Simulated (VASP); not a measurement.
A run of VASP 6.6.1:

Contents of INCAR:

```
SYSTEM = PbSeS
PREC     = Accurate       ! precision mode
ENCUT    = 520            ! plane-wave cutoff, eV
EDIFF    = 1E-6           ! SCF threshold, eV
ISMEAR   = -1             ! smearing method
SIGMA    = 0.02           ! smearing width, eV
LREAL    = .False.        ! projectors in reciprocal space
LASPH    = .True.         ! aspherical terms in the spheres
NELM     = 60             ! most SCF steps
ALGO     = Normal         ! electronic algorithm
ISIF     = 2              ! what is computed and relaxed
LWAVE    = .False.        ! write WAVECAR
LCHARG   = .False.        ! write CHGCAR
LDIPOL   = .True.       
IDIPOL   = 3            
DIPOL    = 0.5 0.5 0.299
GGA      = PS             ! functional
NBANDS   = 20             ! bands
```

Contents of KPOINTS:

```
Automatic mesh
0
Gamma
  12 12 1
  0 0 0
```

POSCAR

```
PbSeS
1.0
    3.8544340916      0.0000000000      0.0000000000
   -1.9272170458      3.3380378405      0.0000000000
    0.0000000000      0.0000000000     30.1315814032
Pb S Se
1 1 1
Direct
    0.0000000000      0.0000000000      0.3004290021
    0.3333333333      0.6666666667      0.3508704610
    0.6666666667      0.3333333333      0.2447703329
```

Potentials or basis: VASP PAW PBE potentials, release 64 (Pb_d, S, Se).

Launch:

```console
$ cat potpaw_PBE.64/Pb_d/POTCAR potpaw_PBE.64/S/POTCAR potpaw_PBE.64/Se/POTCAR > POTCAR
$ mpirun -np 1 vasp_std > vasp.out
```

Hardware: 1 thread of Intel Xeon 8259CL, on a shared host.

Problem. Estimate the wall time of this run.

Solution. It took 7.5 min on 1 thread of Intel Xeon 8259CL, on a shared host, peak memory 0.57 GiB. Counts: scf iterations 23, k points 19.
